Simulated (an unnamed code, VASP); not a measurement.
Two plane-wave programs on AgCl

The input POSCAR:

```
AgCl
1.0
    0.0000000000      2.6622240000      2.7731500000
    2.7731500000      0.0000000000      2.7731500000
    2.7731500000      2.6622240000      0.0000000000
Ag Cl
1 1
Direct
    0.5000000000      0.5000000000      0.5000000000
    0.0000000000      0.0000000000      0.0000000000
```

Contents of INCAR.step1:

```
PREC = Accurate
ENCUT = 520
ISMEAR = 0
SIGMA = 0.05
LREAL = F
LASPH = T
NELM = 80
NBANDS = 16
GGA = PE
ALGO = Normal
EDIFF = 1E-4
LWAVE = T
LCHARG = F
```

The input INCAR.step2:

```
PREC = Accurate
ENCUT = 520
EDIFF = 1E-6
ISMEAR = 0
SIGMA = 0.05
LREAL = F
LASPH = T
NELM = 80
ALGO = Normal
ISIF = 2
LWAVE = F
LCHARG = T
METAGGA = R2SCAN
LMIXTAU = T
LELF = T
LVHAR = T
NBANDS = 16
ISTART = 1
```

The input KPOINTS:

```
regular mesh
0
Gamma
  8 8 8
```

Input for the unnamed code:

```yaml
crystal:
  lattice:
    - [0.0, 2.662224, 2.77315]
    - [2.77315, 0.0, 2.77315]
    - [2.77315, 2.662224, 0.0]
  atoms:
    - { symbol: Ag, position: [0.5, 0.5, 0.5] }
    - { symbol: Cl, position: [0.0, 0.0, 0.0] }
basis:
  ecutwfc: 500
kpoints:
  mp_grid: { grid: [8, 8, 8] }
hamiltonian:
  xc: r2scan
scf:
  occupations: { method: gaussian, width: 0.05 }
output:
  forces: true
  stress: true
  eigenvalues: true
```

Change from the starting cell: strain -0.0400 x Voigt [0, 1, 0, 0, 0, 0], atoms carried along.

Alike in both runs: task single point; functional r2SCAN; k mesh 8 × 8 × 8; occupations gaussian, width 0.05 eV; no spin polarisation.

|  | VASP | unnamed code |
| --- | --- | --- |
| version | VASP 6.6.1 | unnamed code |
| potentials or method | VASP PAW PBE potentials, release 64 (Ag, Cl) | scalar-relativistic, plane waves, PAW |
| plane-wave cutoff (eV) | 520 | 500 |
| valence electrons in the cell | 18 | 26 |

```csv
,VASP,unnamed code,unnamed code less VASP
gap on the k mesh at the Fermi level (eV),1.30,1.35,+0.053
least direct gap on the mesh (eV),3.85,3.90,+0.045
pressure (GPa),2.4,2.4,+0.07
"traceless stress, the component that is largest in VASP (GPa)",1.18,1.20,+0.021
```

VASP's potentials were made for PBE, not for r2SCAN. VASP's potentials hold 18 valence electrons a cell and the unnamed code's 26, so a difference there can come from the potentials and not from the codes.

Time and hardware:

|  | unnamed code | VASP |
| --- | --- | --- |
| wall time | 4.5 s | not given |
| run on | 1 thread | 1 core |
| processor | virtual AMD Turin (Zen 5) | Intel Xeon 8259CL |
| launch command | `dft run input.yaml --threads 1 --pin off --max-ram 2560MiB --backend cpu --events-out ev --progress --plain --runs-dir out` | `mpirun -np 1 vasp_std > vasp.out` |

Each time is that of a single run on a shared host, so it is rough. A time includes anything else that the run computed. The unnamed code was a development build. These times show the scale of the cost.
